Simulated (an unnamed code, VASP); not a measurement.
Ti4C in VASP and in the unnamed code

The input INCAR:

```
PREC = Accurate ; ENCUT = 1300
EDIFF = 1E-7 ; ISMEAR = 0
SIGMA = 0.1 ; LREAL = F
LASPH = T ; NELM = 120
ALGO = Normal ; ISIF = 3
LWAVE = F ; LCHARG = F
GGA = PE ; IBRION = 2
NSW = 90 ; EDIFFG = -0.04
GGA_COMPAT = F ; NELMIN = 4
```

The input KPOINTS:

```
Automatic mesh
0
Gamma
  4 4 4
```

Contents of POSCAR:

```
Ti4C
1.0
    0.0000000000      3.3828743800      3.3828743800
    3.3828743800      0.0000000000      3.3828743800
    3.3828743800      3.3828743800      0.0000000000
Ti C
4 1
Direct
    0.6161484300      0.6161484300      0.6161484300
    0.6161484300      0.6161484300      0.1515547000
    0.6161484300      0.1515547000      0.6161484300
    0.1515547000      0.6161484300      0.6161484300
    0.7500000000      0.7500000000      0.7500000000
```

Input for the unnamed code:

```yaml
crystal:
  lattice:
    - [0.0, 3.38287438, 3.38287438]
    - [3.38287438, 0.0, 3.38287438]
    - [3.38287438, 3.38287438, 0.0]
  atoms:
    - { symbol: Ti, position: [0.61614843, 0.61614843, 0.61614843] }
    - { symbol: Ti, position: [0.61614843, 0.61614843, 0.1515547] }
    - { symbol: Ti, position: [0.61614843, 0.1515547, 0.61614843] }
    - { symbol: Ti, position: [0.1515547, 0.61614843, 0.61614843] }
    - { symbol: C, position: [0.75, 0.75, 0.75] }
basis:
  ecutwfc: 420
kpoints:
  mp_grid: { grid: [4, 4, 4] }
hamiltonian:
  xc: pbe
scf:
  occupations: { method: gaussian, width: 0.1 }
  lower_state_search: "off"
output:
  forces: true
  stress: true
  eigenvalues: true
relax:
  adjacent_minimum: "off"
  f_tol: 0.04
  max_steps: 70
  cell: { stress_tol: 0.4 }
```

Alike in both runs: task relaxation of cell and atoms; functional PBE; k mesh 4 × 4 × 4; occupations gaussian, width 0.1 eV; no spin polarisation.

|  | VASP | unnamed code |
| --- | --- | --- |
| version | VASP 6.6.1 | unnamed code |
| potentials or method | VASP PAW PBE potentials, release 64 (Ti_sv, C_h) | scalar-relativistic, plane waves, PAW |
| plane-wave cutoff (eV) | 1300 | 420 |
| valence electrons in the cell | 52 | 52 |

```tsv
	VASP	unnamed code	unnamed code less VASP
gap on the k mesh at the Fermi level, each at its own relaxed structure (eV)	none	none	-
relaxed volume (Å³/atom)	30.37	30.35	-0.017
relaxed length of the cell vector where the two differ most in proportion (Å)	5.988	5.987	-0.0011
```

A gap of «none» marks a metal or a gap that the smearing closes.

The k mesh is coarse, so the values compare programs but aren't converged. Noted on VASP's run: the volume moved by over 15 %.

How long it took:

- unnamed code: 43 s of wall time on 1 thread of an Intel Xeon at 2.7 GHz, started by `dft run input.yaml --threads 1 --pin off --max-ram 2560MiB --backend cpu --events-out ev --progress --plain --runs-dir out`.

Each run was timed once on a host shared with other jobs, which can slow it. The unnamed code's time covers its whole relaxation, of 12 steps. The unnamed code was a development build. These times show the scale of the cost.
